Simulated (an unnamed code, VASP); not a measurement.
Two plane-wave programs on La

File INCAR:

```
SYSTEM = La
PREC = Accurate
ENCUT = 520
EDIFF = 1E-6
ISMEAR = -1
SIGMA = 0.2
LREAL = .False.
LASPH = .True.
NELM = 60
ALGO = Normal
ISIF = 2
LWAVE = .False.
LCHARG = .True.
LELF = .True.
LVHAR = .True.
NBANDS = 30
```

KPOINTS

```
regular mesh
0
Gamma
  10 10 3
  0 0 0
```

File POSCAR:

```
La
1.0
    3.5996230182      0.0000000000      0.0000000000
   -1.7998115091      3.1173649778      0.0000000000
    0.0000000000      0.0000000000     11.5524372057
La
4
Direct
    0.0000000000      1.0000000000      0.0000000000
    1.0000000000      1.0000000000      0.5000000000
    0.3333333333      0.6666666667      0.7500000000
    0.6666666667      0.3333333333      0.2500000000
```

Input for the unnamed code:

```yaml
crystal:
  lattice:
    - [3.5996230182, 0.0, 0.0]
    - [-1.7998115091, 3.1173649778, 0.0]
    - [0.0, 0.0, 11.5524372057]
  atoms:
    - { symbol: La, position: [0.0, 1.0, 0.0] }
    - { symbol: La, position: [1.0, 1.0, 0.5] }
    - { symbol: La, position: [0.3333333333, 0.6666666667, 0.75] }
    - { symbol: La, position: [0.6666666667, 0.3333333333, 0.25] }
hamiltonian:
  xc: lda
  pseudopotentials:
    kind: paw
    paw:
      La: "pseudopotentials/La.paw"
basis:
  ecutwfc: 420
  fft_grid_basis: typed
kpoints:
  mp_grid: { grid: [10, 10, 3], shift: [0, 0, 0] }
magnetization:
  spin_polarized: false
scf:
  occupations: { method: fermi_dirac, width: 0.2 }
  lower_state_search: "off"
output:
  stress: true
```

Alike in both runs: task single point; functional LDA; k mesh 10 × 10 × 3; occupations fermi-dirac, width 0.2 eV; no spin polarisation.

```csv
,VASP,unnamed code
version,VASP 6.6.1,unnamed code
potentials or method,"VASP PAW LDA potentials, release 64 (La), cutoff 520 eV","plane waves (420 eV) with PAW, scalar-relativistic"
valence electrons in the cell,44,44
```

```csv
,VASP,unnamed code,unnamed code less VASP
pressure (GPa),0.2,0.3,+0.09
"traceless stress, the component that is largest in VASP (GPa)",0.18,0.19,+0.004
```

LDA's correlation is that of Perdew and Zunger in VASP and of Perdew and Wang (1992) in the unnamed code.

Neither program's run includes spin-orbit coupling.

How long it took:

|  | unnamed code | VASP |
| --- | --- | --- |
| wall time | 4.4 s | not given |
| run on | 2 threads | 1 core |
| processor | Arm Neoverse V1 | Intel Xeon 6975P-C |
| launch command | `dft run input.yaml --threads 2 --pin off --max-ram 5120MiB --backend cpu --events-out ev --progress --plain --runs-dir out` | `mpirun -np 1 vasp_std > vasp.out` |

Each run was timed once on a shared host, so it is rough. A run may also have computed things that aren't shown. The unnamed code was a development build. These times show the scale of the cost.
